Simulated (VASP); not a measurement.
Wanted: the native input for a VASP 6.6.1 run.

| Item | Value |
| --- | --- |
| Task | relaxation of cell and atoms |
| Functional | PBEsol |
| Potentials or basis | VASP PAW PBE potentials, release 64 (Co) |
| Cutoff | 600 eV |
| k mesh | 10 × 10 × 10 |
| Occupations | gaussian, width 0.1 eV |
| Spin | collinear spin, ferromagnetic start |
| Starting moments | [1.98, 1.98, 1.91, 1.91, 1.91, 1.91] μB |
| Dipole correction | no |
| Further INCAR settings | ALGO = Normal; EDIFF = 1e-07; IBRION = 2; EDIFFG = -0.01; NSW = 100; ISIF = 3 |

The structure of Co lies in POSCAR:

```
Co
1.0
    0.0000000000      3.2173717600      3.2173717600
    3.2173717600      0.0000000000      3.2173717600
    3.2173717600      3.2173717600      0.0000000000
Co
6
Direct
    0.2500000000      0.2500000000      0.2500000000
    0.0000000000      0.0000000000      0.0000000000
    0.6250000000      0.6250000000      0.1250000000
    0.6250000000      0.1250000000      0.6250000000
    0.1250000000      0.6250000000      0.6250000000
    0.6250000000      0.6250000000      0.6250000000
```

This isn't the form of Co at room conditions, which is hcp.

These files were run (other wordings do the same):

INCAR

```
SYSTEM = Co
ALGO = Normal
EDIFF = 1E-7
EDIFFG = -0.01
ENCUT = 600
GGA = PS
IBRION = 2
ISIF = 3
ISMEAR = 0
ISPIN = 2
KPAR = 2
LASPH = .True.
LCHARG = .False.
LMAXMIX = 4
LORBIT = 11
LREAL = .False.
LWAVE = .False.
MAGMOM = 1.98 1.98 1.91 1.91 1.91 1.91
NELM = 150
NSW = 100
PREC = Accurate
SIGMA = 0.1
```

KPOINTS

```
k-points
0
Gamma
  10 10 10
  0 0 0
```

Potentials or basis: VASP PAW PBE potentials, release 64 (Co).

The run is started by

```sh
$ cat potpaw_PBE.64/Co/POTCAR > POTCAR
$ mpirun -np 2 vasp_std > vasp.out
```

Results of the run:

- Relaxed volume: 10.94 Å³/atom
- Relaxed cell: a = 4.528 Å, b = 4.528 Å, c = 4.528 Å, α = 60.00°, β = 60.00°, γ = 60.00°
- Space group after relaxing (to 0.1 Å): Fd-3m (No. 227)
- Energy gained by relaxing: 1.5 meV/atom
- Ionic steps: 3
- Pressure after relaxing: 0.0 GPa
- Net moment: 10.24 μB per cell
- Site moments: Co +1.77, +1.69 (each value once) μB
- Valence electrons inside the program's atomic spheres: Co 8.02, 8.48 (each value once)

Caveat: the PAW data sets were made with another functional, which shifts forces and pressure a little.

Wall time 3.5 min on 2 MPI ranks on Intel(R) Xeon(R) 6975P-C (Granite Rapids), with other jobs on the host, peak memory 0.37 GiB a rank.
